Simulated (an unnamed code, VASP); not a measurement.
Na: VASP beside the unnamed code

POSCAR

```
Na
1.0
   -1.8865730051      1.8865730051      2.6676142292
    1.8865730051     -1.8865730051      2.6676142292
    1.8865730051      1.8865730051     -2.6676142292
Na
1
Direct
    0.0000000000      0.0000000000      0.0000000000
```

Contents of INCAR.step1:

```
PREC = Accurate
ENCUT = 520
ISMEAR = 0
SIGMA = 0.15
LREAL = F
LASPH = T
NELM = 100
NBANDS = 10
GGA = PE
ALGO = Normal
EDIFF = 1E-4
LWAVE = T
LCHARG = F
```

INCAR.step2

```
PREC = Accurate
ENCUT = 520
EDIFF = 1E-6
ISMEAR = 0
SIGMA = 0.15
LREAL = F
LASPH = T
NELM = 100
ALGO = Normal
ISIF = 2
LWAVE = F
LCHARG = T
METAGGA = R2SCAN
LMIXTAU = T
LELF = T
LVHAR = T
NBANDS = 10
ISTART = 1
```

File KPOINTS:

```
Automatic mesh
0
Gamma
  18 18 18
```

Input for the unnamed code:

```yaml
crystal:
  lattice:
    - [-1.8865730051, 1.8865730051, 2.6676142292]
    - [1.8865730051, -1.8865730051, 2.6676142292]
    - [1.8865730051, 1.8865730051, -2.6676142292]
  atoms:
    - { symbol: Na, position: [0.0, 0.0, 0.0] }
basis:
  ecutwfc: 500
kpoints:
  mp_grid: { grid: [18, 18, 18] }
hamiltonian:
  xc: r2scan
scf:
  occupations: { method: gaussian, width: 0.15 }
output:
  forces: true
  stress: true
  eigenvalues: true
```

Alike in both runs: task single point; functional r2SCAN; k mesh 18 × 18 × 18; occupations gaussian, width 0.15 eV; no spin polarisation.

```csv
,VASP,unnamed code
version,VASP 6.6.1,unnamed code
potentials or method,"VASP PAW PBE potentials, release 64 (Na_pv)","scalar-relativistic, plane waves, PAW"
plane-wave cutoff (eV),520,500
valence electrons in the cell,7,9
```

```tsv
	VASP	unnamed code	unnamed code less VASP
gap on the k mesh at the Fermi level (eV)	none	none	-
pressure (GPa)	-0.1	0.0	+0.01
```

VASP's potentials were made for PBE, not for r2SCAN. A gap of «none» marks a metal or a gap that the smearing closes. The functional is the same, so the differences come from potentials, cutoffs and numerics. VASP's potentials hold 7 valence electrons a cell and the unnamed code's 9, so a difference there can come from the potentials and not from the codes.
